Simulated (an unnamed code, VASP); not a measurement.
CaOsC6N6 in VASP and in the unnamed code

```
Ca Os C N
1.0
     0.00000    5.75862    5.75862
     5.75862    0.00000    5.75862
     5.75862    5.75862    0.00000
Ca Os C N
1 1 6 6
Direct
  0.00000 0.00000 0.00000
  0.50000 0.50000 0.50000
  0.77477 0.22523 0.22523
  0.22523 0.77477 0.22523
  0.22523 0.22523 0.77477
  0.22523 0.77477 0.77477
  0.77477 0.22523 0.77477
  0.77477 0.77477 0.22523
  0.67270 0.32730 0.32730
  0.32730 0.67270 0.32730
  0.32730 0.32730 0.67270
  0.32730 0.67270 0.67270
  0.67270 0.32730 0.67270
  0.67270 0.67270 0.32730
```

Alike in both runs: functional PBE; k mesh 4 × 4 × 4; occupations gaussian, width 0.1 eV; collinear spin.

The unnamed code relaxed the structure, and its values are those at the end. VASP's run is a single point on that final structure, the one shown.

```csv
,VASP,unnamed code
version,VASP 6.6.1,unnamed code
potentials or method,"VASP PAW PBE potentials, release 64 (Ca_sv, Os, C, N)","scalar-relativistic, plane waves, PAW"
plane-wave cutoff (eV),520,420
valence electrons in the cell,72,80
```

|  | VASP | unnamed code | unnamed code less VASP |
| --- | --- | --- | --- |
| gap on the k mesh at the Fermi level (eV) | none | none | - |
| pressure (GPa) | 0.4 | 0.0 | -0.45 |
| rms of the force components (eV/Å) | 0.147 | 0.006 | -0.1416 |
| net moment per atom (μB) | 0.14 | 0.14 | 0.000 |
| size of the moment on the site where the two differ most (μB) | 1.30 | 0.82 | -0.489 |

Site moments also hang on the region over which each program counts them. A gap of «none» marks a metal or a gap that the smearing closes. VASP's potentials hold 72 valence electrons a cell and the unnamed code's 80, so a difference there can come from the potentials and not from the codes.

Spin-orbit coupling is off throughout. Noted on VASP's run: the standard files for N, O and F lose accuracy on very short bonds.

Run times:

- unnamed code: 85 s of wall time on 1 thread of an AMD EPYC 9R45 (Zen 5), started by `dft run input.yaml --threads 1 --pin off --max-ram 2560MiB --backend cpu --events-out ev --progress --plain --runs-dir out`.

Each run was timed once on a host shared with other jobs, which can slow it. The unnamed code's time covers its whole relaxation, of 10 steps. The unnamed code was a development build.
